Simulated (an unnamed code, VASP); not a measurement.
**W: VASP beside the unnamed code**

```xyz
5
Lattice="4.4608 0.0000 0.0000 0.0000 2.7317 0.0000 0.0000 0.0000 21.1509" Properties=species:S:1:pos:R:3 pbc="T T T"
W     0.0000    0.0000    8.0000
W     2.2304    0.9106    9.2877
W     0.0000    1.8211   10.5754
W     2.2304    2.7317   11.8632
W     0.0000    0.9106   13.1509
```

Alike in both runs: task single point; functional PBEsol; k mesh 8 × 12 × 1; no spin polarisation.

```csv
,VASP,unnamed code
version,VASP 6.6.1,unnamed code
potentials or method,"VASP PAW PBE potentials, release 64 (W_sv)","plane-wave PAW, scalar-relativistic"
plane-wave cutoff (eV),400,420
occupations,"methfessel-paxton of order 1, width 0.1 eV","cold, width 0.1 eV"
valence electrons in the cell,70,70
```

VASP gave:

| Item | Value |
| --- | --- |
| rms of the force components (eV/Å) | 0.752 |

What did the unnamed code give for the same quantities?

rms of the force components (eV/Å): 0.759.

VASP's potentials were made for PBE, not for PBEsol. Atom by atom the forces differ by 0.013 eV/Å (rms over components).

Neither program's run includes spin-orbit coupling.

Time and hardware:

- unnamed code: 11 s of wall time on 4 threads of an Intel Xeon at 2.7 GHz, started by `dft run input.yaml --threads 4 --pin off --max-ram 10240MiB --backend cpu --events-out ev --progress --plain --runs-dir out`.

Each run was timed once on a host shared with other jobs, which can slow it. A run may also have computed things that aren't shown. The unnamed code was a development build.
